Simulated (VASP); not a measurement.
Wanted: the native input for a VASP 6.6.1 run.

- Task: single point
- Functional: PBE
- Potentials or basis: VASP PAW PBE potentials, release 64 (Al, B, Sb)
- Cutoff: 500 eV
- k mesh: 4 × 4 × 4
- Occupations: gaussian, width 0.2 eV
- Spin: no spin polarisation
- Dipole correction: no
- Further INCAR settings: ALGO = Normal; EDIFF = 1e-06; NBANDS = 23

The structure of Al4B3Sb lies in POSCAR:

```
Al4B3Sb
1.0
   -3.0705078555      3.0705078555      3.0705078555
    3.0705078555     -3.0705078555      3.0705078555
    3.0705078555      3.0705078555     -3.0705078555
Al B Sb
4 3 1
Direct
    0.5000000000      0.5000000000      0.5000000000
    0.0000000000      0.0000000000      0.5000000000
    0.0000000000      0.5000000000      0.0000000000
    0.5000000000      0.0000000000      0.0000000000
    0.0000000000      0.5000000000      0.5000000000
    0.5000000000      0.0000000000      0.5000000000
    0.5000000000      0.5000000000      0.0000000000
    0.0000000000      0.0000000000      0.0000000000
```

The cell was generated, and may not be a known phase.

These files were run (other wordings do the same):

INCAR

```
  PREC = Accurate
  ENCUT = 500
  EDIFF = 1E-6
  ISMEAR = 0
  SIGMA = 0.2
  LREAL = False
  LASPH = True
  NELM = 120
  ALGO = Normal
  ISIF = 2
  LWAVE = False
  LCHARG = False
  GGA = PE
  NBANDS = 23
  GGA_COMPAT = False
```

KPOINTS

```
Automatic mesh
0
Gamma
  4 4 4
```

Potentials or basis: VASP PAW PBE potentials, release 64 (Al, B, Sb).

The run is started by

```sh
$ cat potpaw_PBE.64/Al/POTCAR potpaw_PBE.64/B/POTCAR potpaw_PBE.64/Sb/POTCAR > POTCAR
$ mpirun -np 1 vasp_std > vasp.out
```

Results of the run:

* Pressure: 0.6 GPa
* Band gap on the k mesh: zero (bands 13 and 14 overlap by 2.44 eV)

Caveat: the k points lie up to 0.36 Å⁻¹ apart, too coarse for converged energies and pressures of a metal; spin-orbit coupling is left out, which moves the levels of the heavy elements.

Wall time 23 s on 1 thread of Intel(R) Xeon(R) Processor (Emerald Rapids) (shared host), peak memory 0.24 GiB.
